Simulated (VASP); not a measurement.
# Si62Sn (a cell with a defect) in VASP: relaxation of the atoms with PBE

Aim: the relaxation of the atoms of Si62Sn (a cell with a defect) with PBE.

Program: VASP 6.6.1. These are calculated values, not measurements. Logs are shortened: lines on timing, memory, paths and dates and some standing lists are left out, and cuts for length are marked.

## 1. The cell of the first run

The cell holds a defect, 63 atoms: a = 10.860 Å, b = 10.860 Å, c = 10.860 Å, α = 90.00°, β = 90.00°, γ = 90.00°.

## 2. Relaxation of the atoms, PBE, collinear spin

Contents of INCAR:

```
SYSTEM = Si62Sn
ALGO = Normal
EDIFF = 1E-6
EDIFFG = -0.03
ENCUT = 520
GGA = PE
IBRION = 2
ISIF = 2
ISMEAR = -1
ISPIN = 2
LASPH = .TRUE.
LCHARG = .FALSE.
LORBIT = 11
LREAL = Auto
LUSENCCL = .FALSE.
LWAVE = .FALSE.
MAGMOM = 0 0 0 0 0 0 0 0 0 0 0 0 0 0 0 0 0 0 0 0 0 0 0 0 0 0 0 0 0 0 0 0 0 0 0 0 0 0 0 0 0 0 0 0 0 0 0 0 0 0 0 0 0 0 0 0 0 0 0 0 0 0 1
NELECT = 263.0
NELM = 150
NSW = 80
PREC = Accurate
SIGMA = 0.05
```

Contents of KPOINTS:

```
k-points
0
G
  1 1 1
  0 0 0
```

Contents of POSCAR:

```
Si62Sn
1.0
   10.8600000000      0.0000000000      0.0000000000
    0.0000000000     10.8600000000      0.0000000000
    0.0000000000      0.0000000000     10.8600000000
Si Sn
62 1
Direct
    0.5002822000      0.0017750000     -0.0020357000
    0.6304926000      0.1206500000      0.1257801000
    0.7508271000      0.2445550000     -0.0026186000
    0.7457792000     -0.0004718000      0.2461513000
    0.8770252000      0.1267918000      0.3733171000
    0.0008720000      0.0021311000      0.0023015000
    0.1278950000      0.1218531000      0.1198414000
    0.2461530000      0.2499777000     -0.0048274000
    0.3778127000      0.3737374000      0.1280028000
    0.4991684000      0.5009476000     -0.0007991000
    0.6249934000      0.6227288000      0.1248264000
    0.7473306000      0.7471186000      0.0011708000
    0.8736565000      0.8768371000      0.1240284000
    0.2492970000     -0.0001026000      0.2528778000
    0.3771970000      0.1276783000      0.3737293000
    0.4938609000      0.2518605000      0.2487704000
    0.6277264000      0.3790673000      0.3746625000
    0.7480464000      0.5007320000      0.2483649000
    0.8752189000      0.6263647000      0.3745323000
    0.4977151000      0.0016797000      0.5034662000
    0.6234937000      0.1273814000      0.6256619000
    0.7505287000      0.2518372000      0.4983523000
    0.8712030000      0.3759028000      0.6257830000
    0.7481152000      0.0004689000      0.7517889000
    0.8755777000      0.1198466000      0.8727323000
   -0.0020772000      0.4983393000     -0.0063349000
    0.1268027000      0.6227258000      0.1254263000
    0.2521821000      0.7471926000      0.0028184000
    0.3766879000      0.8719758000      0.1218016000
    0.1249499000      0.3707141000      0.3772833000
    0.2487835000      0.5027342000      0.2536722000
    0.3701942000      0.6266473000      0.3758433000
    0.4977634000      0.7518599000      0.2546736000
    0.6235938000      0.8787546000      0.3767551000
    0.0035394000      0.0073767000      0.4968110000
    0.1289479000      0.1266031000      0.6218415000
    0.2525427000      0.2551214000      0.5040020000
    0.3794825000      0.3724788000      0.6225451000
    0.5023775000      0.4998374000      0.5021628000
    0.6240030000      0.6264565000      0.6175388000
    0.7486750000      0.7521979000      0.5002609000
    0.8756852000      0.8727557000      0.6233936000
    0.2482430000      0.0028987000      0.7482644000
    0.3716882000      0.1236874000      0.8769846000
    0.4990166000      0.2531145000      0.7519254000
    0.6234898000      0.3725210000      0.8755057000
    0.7494459000      0.5001792000      0.7504493000
    0.8770223000      0.6252878000      0.8733043000
    0.0016081000      0.7483711000      0.2471321000
    0.1228004000      0.8737939000      0.3733623000
   -0.0019438000      0.5007029000      0.4992638000
    0.1294894000      0.6225720000      0.6307312000
    0.2474027000      0.7504345000      0.4975913000
    0.3714381000      0.8685005000      0.6304899000
   -0.0009440000      0.2519421000      0.7491381000
    0.1274352000      0.3729038000      0.8776041000
    0.2485572000      0.4936138000      0.7506672000
    0.3777622000      0.6227817000      0.8772125000
    0.5050912000      0.7476341000      0.7447223000
    0.6218823000      0.8734716000      0.8806120000
   -0.0011360000      0.7484122000      0.7542333000
    0.1202044000      0.8724075000      0.8744548000
    0.8739340000      0.3747751000      0.1282986000
```

Potentials or basis: VASP PAW PBE potentials, release 64 (Si, Sn_d).

Launch:

```bash
$ cat potpaw_PBE.64/Si/POTCAR potpaw_PBE.64/Sn_d/POTCAR > POTCAR
$ mpirun -np 1 vasp_gam > vasp.out
```

OUTCAR:

```text
SYSTEM = Si62Sn
   EDIFF = 1E-6
   EDIFFG = -0.03
   ENCUT = 520
   GGA = PE
   IBRION = 2
   ISIF = 2
   ISMEAR = -1
   ISPIN = 2
   LASPH = .TRUE.
   LORBIT = 11
   LREAL = Auto
   NELECT = 263.0
   NELM = 150
   NSW = 80
   PREC = Accurate

 ion  position               nearest neighbor table
   1  0.500  0.002  0.998-  60 2.30  44 2.33   2 2.36  29 2.37
   2  0.630  0.121  0.126-   4 2.24   3 2.34   1 2.36  16 2.45
   3  0.751  0.245  0.997-   2 2.34  25 2.35  46 2.37  63 2.41
   4  0.746  1.000  0.246-   2 2.24  13 2.34  34 2.34   5 2.42
   5  0.877  0.127  0.373-  35 2.32  22 2.36   4 2.42
   6  0.001  0.002  0.002-   7 2.29  25 2.34  13 2.35  62 2.36
   7  0.128  0.122  0.120-   6 2.29   8 2.33  14 2.36
   8  0.246  0.250  0.995-  56 2.25  44 2.32   7 2.33   9 2.44
   9  0.378  0.374  0.128-  16 2.25  10 2.37  31 2.41   8 2.44
  10  0.499  0.501  0.999-  58 2.29  11 2.34  46 2.36   9 2.37
  11  0.625  0.623  0.125-  18 2.31  12 2.32  10 2.34  33 2.42
  12  0.747  0.747  0.001-  11 2.32  60 2.34  13 2.38  48 2.38
  13  0.874  0.877  0.124-   4 2.34   6 2.35  12 2.38  49 2.38
[... 47 lines left out ...]
  61  0.999  0.748  0.754-  48 2.28  62 2.29  42 2.37  52 2.38
  62  0.120  0.872  0.874-  61 2.29   6 2.36  43 2.41  28 2.42
  63  0.874  0.375  0.128-  18 2.33  26 2.40   3 2.41

  LATTYP: Found a simple cubic cell.
 ALAT       =    10.8600000000

  Lattice vectors:

 A1 = (  10.8600000000,   0.0000000000,   0.0000000000)
 A2 = (   0.0000000000,  10.8600000000,   0.0000000000)
 A3 = (   0.0000000000,   0.0000000000,  10.8600000000)

Analysis of symmetry for initial positions (statically):
=====================================================================
 Subroutine PRICEL returns:
 Original cell was already a primitive cell.

 Routine SETGRP: Setting up the symmetry group for a
 simple cubic supercell.

 Subroutine GETGRP returns: Found  1 space group operations
 (whereof  1 operations were pure point group operations)
 out of a pool of 48 trial point group operations.

The static configuration has the point symmetry C_1 .

Analysis of symmetry for dynamics (positions and initial velocities):
=====================================================================
 Subroutine PRICEL returns:
 Original cell was already a primitive cell.

 Routine SETGRP: Setting up the symmetry group for a
 simple cubic supercell.

[... 267 lines left out ...]
------------------------ aborting loop because EDIFF is reached ----------------------------------------

  FORCE on cell =-STRESS in cart. coord.  units (eV):
  Direction    XX          YY          ZZ          XY          YZ          ZX
  --------------------------------------------------------------------------------------
  -------------------------------------------------------------------------------------
  Total       34.6174117     34.0776386     34.9018683      0.2874881     -0.8856121      2.9346378
  in kB       43.3027721     42.6275722     43.6585977      0.3596176     -1.1078084      3.6709259
  external PRESSURE =      43.1963140 kB  Pullay stress =       0.0000000 kB
[... 272 lines left out ...]
  FREE ENERGIE OF THE ION-ELECTRON SYSTEM (eV)
  ---------------------------------------------------
  free  energy   TOTEN  =      -323.9346529428 eV

  energy  without entropy=     -323.7026360135  energy(sigma->0) =     -323.81864448

[... ionic steps 4 to 20 ...]

--------------------------------------- Ionic step       21  -------------------------------------------

 number of electron     262.9999994 magnetization       0.0000010

------------------------ aborting loop because EDIFF is reached ----------------------------------------
[... 193 lines left out ...]
 number of electron     262.9999996 magnetization      -0.0000004

 number of electron     262.9999996 magnetization       0.0000007

 Free energy of the ion-electron system (eV)
  ---------------------------------------------------
  ext. energy  EPLUGINS =         0.00000000
  ---------------------------------------------------
  free energy    TOTEN  =      -324.69123208 eV

  energy without entropy =     -324.45982510  energy(sigma->0) =     -324.57552859

 E-fermi :   6.3617     XC(G=0):  -9.3961

 val. band max:        6.3384773897   @ k =   0.0000   0.0000   0.0000
 cond. band min:       6.4722420118   @ k =   0.0000   0.0000   0.0000
 fundamental gap:      0.1337646221
 Fermi energy:         6.3616688316

 spin component 1

 k-point     1 :       0.0000    0.0000    0.0000
  band No.  band energies     occupation
      1     -15.3468      1.00000
      2     -15.3468      1.00000
      3     -15.3240      1.00000
      4     -15.3239      1.00000
      5     -15.3219      1.00000
      6      -6.1203      1.00000
[... 135 lines left out ...]
    142       6.9832      0.00000
    143       7.0014      0.00000
 Fermi energy:         6.3616688316

 spin component 2

 k-point     1 :       0.0000    0.0000    0.0000
  band No.  band energies     occupation
      1     -15.3468      1.00000
      2     -15.3468      1.00000
      3     -15.3240      1.00000
      4     -15.3239      1.00000
      5     -15.3219      1.00000
      6      -6.1203      1.00000
[... 135 lines left out ...]
    142       6.9832      0.00000
    143       7.0014      0.00000
 [bands above 143 left out]

------------------------ aborting loop because EDIFF is reached ----------------------------------------

  FORCE on cell =-STRESS in cart. coord.  units (eV):
  Direction    XX          YY          ZZ          XY          YZ          ZX
  --------------------------------------------------------------------------------------
  -------------------------------------------------------------------------------------
  Total       24.4566140     24.4436280     24.4367882      6.5870623      6.4459627     -6.4726805
  in kB       30.5926738     30.5764296     30.5678737      8.2397281      8.0632272     -8.0966483
  external PRESSURE =      30.5789924 kB  Pullay stress =       0.0000000 kB
[... 78 lines left out ...]
  FREE ENERGIE OF THE ION-ELECTRON SYSTEM (eV)
  ---------------------------------------------------
  free  energy   TOTEN  =      -324.6912320778 eV

  energy  without entropy=     -324.4598251035  energy(sigma->0) =     -324.57552859

 reached required accuracy - stopping structural energy minimisation

 total charge

# of ion       s       p       d       tot
------------------------------------------
    1        0.742   0.960   0.000   1.702
    2        0.742   0.962   0.000   1.704
    3        0.768   0.898   0.000   1.666
    4        0.742   0.962   0.000   1.704
    5        0.768   0.897   0.000   1.665
    6        0.742   0.962   0.000   1.704
[... 55 lines left out ...]
   62        0.742   0.960   0.000   1.702
   63        1.119   1.076  10.012  12.207
--------------------------------------------------
tot         47.261  59.950  10.012 117.222

 magnetization (x)

# of ion       s       p       d       tot
------------------------------------------
    1        0.000  -0.000   0.000  -0.000
    2       -0.000  -0.000   0.000  -0.000
    3        0.000   0.000   0.000   0.000
    4        0.000  -0.000   0.000  -0.000
    5       -0.000  -0.000   0.000  -0.000
    6        0.000  -0.000   0.000  -0.000
[... 55 lines left out ...]
   62       -0.000  -0.000   0.000  -0.000
   63       -0.000  -0.000  -0.000  -0.000
--------------------------------------------------
tot         -0.000  -0.000  -0.000  -0.000
```

Run time: 38 min. Hardware: 1 × NVIDIA H100 80GB with 1 thread of AMD EPYC 7R13 (Zen 3), shared host; peak memory 2 GiB.

Results:

* Free energy: -324.6912 eV
* Energy gained by relaxing: 36.2 meV/atom
* Ionic steps: 23
* Largest force after relaxing: 0.029 eV/Å
* Net moment: 0.00 μB per cell
* Valence electrons inside the program's atomic spheres: Si 1.70, 1.67, 1.68, 1.69 (each value once); Sn 12.21

Forces in eV/Å, atoms in the order of the input:
```
Si  -0.007  0.009 -0.006
Si  -0.005 -0.011 -0.001
Si   0.012 -0.015 -0.008
Si  -0.007  0.015  0.006
Si   0.022  0.010 -0.009
Si  -0.009  0.007  0.001
Si  -0.006  0.009  0.017
Si  -0.015 -0.003  0.000
Si  -0.001  0.009 -0.006
Si   0.006 -0.008  0.011
Si   0.009 -0.002  0.007
Si   0.004  0.007  0.003
Si  -0.012  0.001 -0.014
Si  -0.001 -0.003  0.001
Si   0.008  0.012  0.000
Si   0.005  0.000 -0.010
Si  -0.004  0.002  0.006
Si   0.009 -0.003  0.006
Si  -0.003  0.011 -0.006
Si   0.000 -0.001  0.004
Si   0.015  0.018  0.001
Si  -0.004 -0.007 -0.006
Si  -0.014  0.002  0.005
Si  -0.002  0.005 -0.005
Si   0.009 -0.003 -0.002
Si   0.007 -0.009 -0.006
Si   0.009  0.009 -0.007
Si  -0.002 -0.002  0.001
Si  -0.001 -0.012  0.003
Si  -0.009 -0.017  0.005
Si  -0.008 -0.003 -0.002
Si  -0.009 -0.014 -0.007
Si   0.001  0.003 -0.003
Si   0.004  0.006 -0.010
Si   0.005  0.003  0.005
Si  -0.001  0.009  0.003
Si   0.002  0.011  0.003
Si   0.023  0.011  0.005
Si  -0.009 -0.004 -0.001
Si  -0.002  0.014  0.002
Si   0.007  0.011 -0.012
Si   0.004 -0.015  0.003
Si   0.002 -0.002  0.015
Si   0.006  0.009  0.015
Si   0.013  0.021  0.011
Si   0.001  0.010  0.009
Si   0.004 -0.018 -0.006
Si  -0.006 -0.014  0.016
Si   0.009  0.007 -0.009
Si  -0.008 -0.013  0.000
Si  -0.003 -0.009 -0.016
Si  -0.004 -0.008  0.010
Si   0.004 -0.009  0.003
Si  -0.002  0.001  0.012
Si  -0.006  0.004 -0.014
Si   0.007 -0.006 -0.003
Si  -0.010 -0.002 -0.012
Si   0.013 -0.009 -0.001
Si  -0.015  0.012 -0.022
Si  -0.015 -0.006 -0.004
Si  -0.012 -0.007  0.015
Si  -0.015 -0.014  0.004
Sn   0.009 -0.005 -0.003
```

Step by step:
```
step  energy change (eV)  largest force (eV/Å)  pressure (GPa)
   1              0.0000                2.8232            4.32
   2             -1.5215                1.1480            3.89
   3             -1.5238                1.1141            3.89
   4             -1.7021                0.7681            3.78
   5             -1.7458                0.5384            3.71
   6             -1.8178                0.4384            3.64
   7             -1.8456                0.3196            3.57
   8             -1.9108                0.3167            3.49
   9             -1.9180                0.5035            3.25
  10             -1.9493                0.3317            3.36
  11             -1.9977                0.2725            3.28
  12             -2.0733                0.2949            3.09
  13             -2.1317                0.2657            3.03
  14             -2.1564                0.2936            3.00
  15             -2.1998                0.2878            2.98
  16             -2.2123                0.3072            2.98
  17             -2.2458                0.2030            3.01
  18             -2.2468                0.1937            3.02
  19             -2.2659                0.1170            3.03
  20             -2.2695                0.1134            3.04
  21             -2.2779                0.0615            3.05
  22             -2.2781                0.0543            3.05
  23             -2.2804                0.0295            3.06
```

Final structure:
```
Si Sn
1.0
    10.86000    0.00000    0.00000
     0.00000   10.86000    0.00000
     0.00000    0.00000   10.86000
Si Sn
62 1
Direct
  0.49800 0.99872 0.99749
  0.62148 0.12302 0.12444
  0.75635 0.24385 0.00754
  0.74650 0.99795 0.24871
  0.86575 0.13449 0.36536
  0.99873 0.99819 0.99644
  0.11527 0.13437 0.11618
  0.25155 0.25105 0.99648
  0.37463 0.37514 0.12459
  0.50187 0.49833 0.00076
  0.63014 0.61912 0.12686
  0.75149 0.74743 0.00132
  0.87480 0.87502 0.12475
  0.24215 0.00749 0.24513
  0.37016 0.12764 0.37193
  0.49882 0.25063 0.24950
  0.62170 0.37563 0.37688
  0.75693 0.49251 0.25638
  0.87366 0.62763 0.37724
  0.49562 0.00148 0.49739
  0.62147 0.12387 0.62474
  0.74633 0.25103 0.50188
  0.87477 0.37513 0.62477
  0.74756 0.99889 0.74816
  0.87351 0.12332 0.87242
  0.00591 0.49288 0.00725
  0.12635 0.62789 0.12448
  0.25045 0.75198 0.99782
  0.37262 0.87716 0.12406
  0.11526 0.38360 0.36488
  0.25176 0.50338 0.24877
  0.37508 0.62816 0.37539
  0.50005 0.74957 0.24835
  0.62191 0.87431 0.37523
  0.99491 0.00756 0.49198
  0.12119 0.12775 0.62068
  0.24146 0.25401 0.49204
  0.37174 0.37530 0.62235
  0.49761 0.50199 0.50113
  0.62478 0.62396 0.62765
  0.74699 0.75133 0.50159
  0.87380 0.87733 0.62246
  0.24796 0.00193 0.74507
  0.37470 0.12421 0.87161
  0.49937 0.25068 0.74936
  0.62983 0.37217 0.87964
  0.75142 0.49852 0.75233
  0.87763 0.61999 0.87980
  0.99872 0.75038 0.24972
  0.12178 0.87942 0.37177
  0.99889 0.50314 0.50163
  0.12553 0.62805 0.62467
  0.24787 0.75433 0.49764
  0.37431 0.87548 0.62389
  0.99892 0.25066 0.74982
  0.12658 0.37603 0.87213
  0.25092 0.50235 0.74811
  0.37664 0.62482 0.87550
  0.49936 0.75040 0.74987
  0.62560 0.87264 0.87548
  0.99896 0.75029 0.74940
  0.12554 0.87525 0.87149
  0.93525 0.31428 0.18591
```

Levels at points of the mesh, in eV from the Fermi level:
Spin up:
```
           k point  band 130  band 131  band 132  band 133  band 134  band 135
(0.00, 0.00, 0.00)     -0.76     -0.02     -0.02      0.11      0.11      0.16
```
Spin down:
```csv
k point,band 129,band 130,band 131,band 132,band 133,band 134,band 135,band 136
"(0.00, 0.00, 0.00)",-1.02,-0.76,-0.02,-0.02,0.11,0.11,0.16,0.19
```

Caveat: the k points lie up to 0.58 Å⁻¹ apart; the cell carries a net charge on a neutralising background, which shifts energy and pressure; the cell is charged against a uniform background, so pressure and absolute levels hang on convention; spin-orbit coupling is left out, which moves the levels of the heavy elements.
